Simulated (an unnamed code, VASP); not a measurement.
One calculation of Ga2Sb, two programs

The input INCAR:

```
SYSTEM = Ga2Sb
ALGO = Fast
EDIFF = 1E-7
EDIFFG = -0.01
ENCUT = 600
GGA = PE
IBRION = 2
ISIF = 3
ISMEAR = 0
LASPH = .TRUE.
LCHARG = .FALSE.
LREAL = .FALSE.
LWAVE = .FALSE.
NELM = 60
NSW = 80
PREC = Accurate
SIGMA = 0.1
```

Contents of KPOINTS:

```
k-points
0
G
  12 12 10
  0 0 0
```

POSCAR

```
Ga2Sb
1.0
    4.4001889878      0.0000000000      0.0000000000
   -2.2000944939      3.8106754449      0.0000000000
    0.0000000000      0.0000000000      4.0676142228
Sb Ga
1 2
Direct
    0.0000000000      0.0000000000      0.0000000000
    0.3333333333      0.6666666667      0.5000000000
    0.6666666667      0.3333333333      0.5000000000
```

Input for the unnamed code:

```yaml
crystal:
  lattice:
    - [4.4001889878, 0.0, 0.0]
    - [-2.2000944939, 3.8106754449, 0.0]
    - [0.0, 0.0, 4.0676142228]
  atoms:
    - { symbol: Sb, position: [0.0, 0.0, 0.0] }
    - { symbol: Ga, position: [0.3333333333, 0.6666666667, 0.5] }
    - { symbol: Ga, position: [0.6666666667, 0.3333333333, 0.5] }
basis:
  ecutwfc: 420
kpoints:
  mp_grid: { grid: [12, 12, 10] }
hamiltonian:
  xc: pbe
scf:
  occupations: { method: gaussian, width: 0.1 }
output:
  forces: true
  stress: true
  eigenvalues: true
relax:
  adjacent_minimum: "off"
  f_tol: 0.01
  max_steps: 60
  cell: { stress_tol: 0.1 }
```

Alike in both runs: task relaxation of cell and atoms; functional PBE; k mesh 12 × 12 × 10; occupations gaussian, width 0.1 eV; no spin polarisation.

|  | VASP | unnamed code |
| --- | --- | --- |
| version | VASP 6.6.1 | unnamed code |
| potentials or method | VASP PAW PBE potentials, release 64 (Sb, Ga_d), cutoff 600 eV | scalar-relativistic, plane waves, PAW |
| valence electrons in the cell | 31 | 41 |

The unnamed code gave:

| Item | Value |
| --- | --- |
| gap on the k mesh at the Fermi level, each at its own relaxed structure (eV) | none |
| relaxed volume (Å³/atom) | 22.63 |
| relaxed length of the cell vector where the two differ most (Å) | 4.878 |

Q: Which values does VASP return?

A: gap on the k mesh at the Fermi level, each at its own relaxed structure (eV): none; relaxed volume (Å³/atom): 22.62; relaxed length of the cell vector where the two differ most (Å): 4.877.

A gap of «none» marks a metal or a gap that the smearing closes. VASP's potentials hold 31 valence electrons a cell and the unnamed code's 41, so a difference there can come from the potentials and not from the codes.

Neither program's run includes spin-orbit coupling.

Run times:

|  | unnamed code | VASP |
| --- | --- | --- |
| wall time | 185 s | not given |
| run on | 1 thread | 1 core |
| processor | not recorded | Intel Xeon 6975P-C (Granite Rapids) |
| launch command | `dft run input.yaml --threads 1 --pin off --max-ram 1331MiB --backend cpu --events-out ev --progress --plain --runs-dir out` | `mpirun -np 1 vasp_std > vasp.out` |

Each run was timed once on a host shared with other jobs, which can slow it. The unnamed code's time covers its whole relaxation, of 13 steps. The unnamed code was a development build. These times show the scale of the cost.
